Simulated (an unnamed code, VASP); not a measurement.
Mg2Si: VASP beside the unnamed code

INCAR

```
SYSTEM = Mg2Si
ALGO = Normal
EDIFF = 1E-8
ENCUT = 520
GGA = PE
GGA_COMPAT = .False.
ISIF = 2
ISMEAR = -1
LASPH = .True.
LCHARG = .False.
LEFG = .True.
LREAL = .False.
LWAVE = .False.
NBANDS = 11
NELM = 120
PREC = Accurate
SIGMA = 0.05
```

KPOINTS

```
k-points
0
Gamma
  9 9 9
  0 0 0
```

File POSCAR:

```
Mg2Si
1.0
    0.0000000000      3.2161595570      3.2161595570
    3.2161595570      0.0000000000      3.2161595570
    3.2161595570      3.2161595570      0.0000000000
Mg Si
2 1
Direct
    0.2500000000      0.2500000000      0.2500000000
    0.7500000000      0.7500000000      0.7500000000
    0.0000000000      0.0000000000      0.0000000000
```

Input for the unnamed code:

```yaml
crystal:
  lattice:
    - [0.0, 3.216159557, 3.216159557]
    - [3.216159557, 0.0, 3.216159557]
    - [3.216159557, 3.216159557, 0.0]
  atoms:
    - { symbol: Mg, position: [0.25, 0.25, 0.25] }
    - { symbol: Mg, position: [0.75, 0.75, 0.75] }
    - { symbol: Si, position: [0.0, 0.0, 0.0] }
kpoints:
  mp_grid: { grid: [9, 9, 9] }
scf:
  occupations: { method: fermi_dirac, width: 0.05 }
hamiltonian:
  xc: pbe
  pseudopotentials: { kind: paw }
output:
  forces: true
  stress: true
  eigenvalues: true
  efg: { contact_densities: true }
```

Change from the starting cell: volume scaled by 1.02, PAW files.

Alike in both runs: task electric field gradients; functional PBE; k mesh 9 × 9 × 9; occupations fermi-dirac, width 0.05 eV; no spin polarisation.

```csv
,VASP,unnamed code
version,VASP 6.6.1,unnamed code
potentials or method,"VASP PAW PBE potentials, release 64 (Mg, Si)","PAW with the unnamed code's default frozen-core files, scalar-relativistic"
plane-wave cutoff (eV),520,420
valence electrons in the cell,8,24
```

The unnamed code gave:

| Quantity | Value |
| --- | --- |
| pressure (GPa) | -1.6 |

Which values does VASP return?

Pressure (GPa): -1.7.

VASP's potentials hold 8 valence electrons a cell and the unnamed code's 24, so a difference there can come from the potentials and not from the codes.

Run times:

- unnamed code: 1.5 s of wall time on 1 thread of an Intel Xeon 6975P-C (Granite Rapids), started by `dft run input.yaml --threads 1 --pin off --max-ram 4096MiB --backend cpu --events-out ev --progress --plain --runs-dir out`.

Each time is that of a single run on a shared host, so it is rough. A time includes anything else that the run computed. The unnamed code was a development build.
